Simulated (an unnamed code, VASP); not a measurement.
# Ag in VASP and in the unnamed code

The input POSCAR:

```
Ag
1.0
    0.0000000000      2.1248240000      2.2065480000
    2.1248240000      0.0000000000      2.2065480000
    2.1248240000      2.1248240000      0.0000000000
Ag
1
Direct
    0.0000000000      0.0000000000      0.0000000000
```

INCAR.step1

```
PREC = Accurate
ENCUT = 520
ISMEAR = 0
SIGMA = 0.15
LREAL = False
LASPH = True
NELM = 80
NBANDS = 12
GGA = PE
ALGO = Normal
EDIFF = 1E-4
LWAVE = True
LCHARG = False
```

The input INCAR.step2:

```
PREC = Accurate
ENCUT = 520
EDIFF = 1E-6
ISMEAR = 0
SIGMA = 0.15
LREAL = False
LASPH = True
NELM = 80
ALGO = Normal
ISIF = 2
LWAVE = False
LCHARG = False
METAGGA = R2SCAN
LMIXTAU = True
NBANDS = 12
ISTART = 1
```

KPOINTS

```
regular mesh
0
Gamma
  20 20 20
```

Input for the unnamed code:

```yaml
crystal:
  lattice:
    - [0.0, 2.124824, 2.206548]
    - [2.124824, 0.0, 2.206548]
    - [2.124824, 2.124824, 0.0]
  atoms:
    - { symbol: Ag, position: [0.0, 0.0, 0.0] }
basis:
  ecutwfc: 500
kpoints:
  mp_grid: { grid: [20, 20, 20] }
hamiltonian:
  xc: r2scan
scf:
  occupations: { method: gaussian, width: 0.15 }
output:
  forces: true
  stress: true
  eigenvalues: true
```

Change from the starting cell: strain +0.040 along x and y, +0.080 along z, atoms carried along.

Alike in both runs: task single point; functional r2SCAN; k mesh 20 × 20 × 20; occupations gaussian, width 0.15 eV; no spin polarisation.

|  | VASP | unnamed code |
| --- | --- | --- |
| version | VASP 6.6.1 | unnamed code |
| potentials or method | VASP PAW PBE potentials, release 64 (Ag) | scalar-relativistic, plane waves, PAW |
| plane-wave cutoff (eV) | 520 | 500 |
| valence electrons in the cell | 11 | 19 |

```tsv
	VASP	unnamed code	unnamed code less VASP
gap on the k mesh at the Fermi level (eV)	none	none	-
pressure (GPa)	-9.8	-9.7	+0.01
traceless stress, the component that is largest in VASP (GPa)	-0.62	-0.61	+0.010
```

VASP's potentials were made for PBE, not for r2SCAN. A gap of «none» marks a metal or a gap that the smearing closes. The functional is the same, so the differences come from potentials, cutoffs and numerics. VASP's potentials hold 11 valence electrons a cell and the unnamed code's 19, so a difference there can come from the potentials and not from the codes.

Run times:

- unnamed code: 14 s of wall time on 1 thread of an Intel Xeon Platinum 8488C (Sapphire Rapids), started by `dft run input.yaml --threads 1 --pin off --max-ram 2560MiB --backend cpu --events-out ev --progress --plain --runs-dir out`.

Each time is that of a single run on a shared host, so it is rough. A run may also have computed things that aren't shown. The unnamed code was a development build.
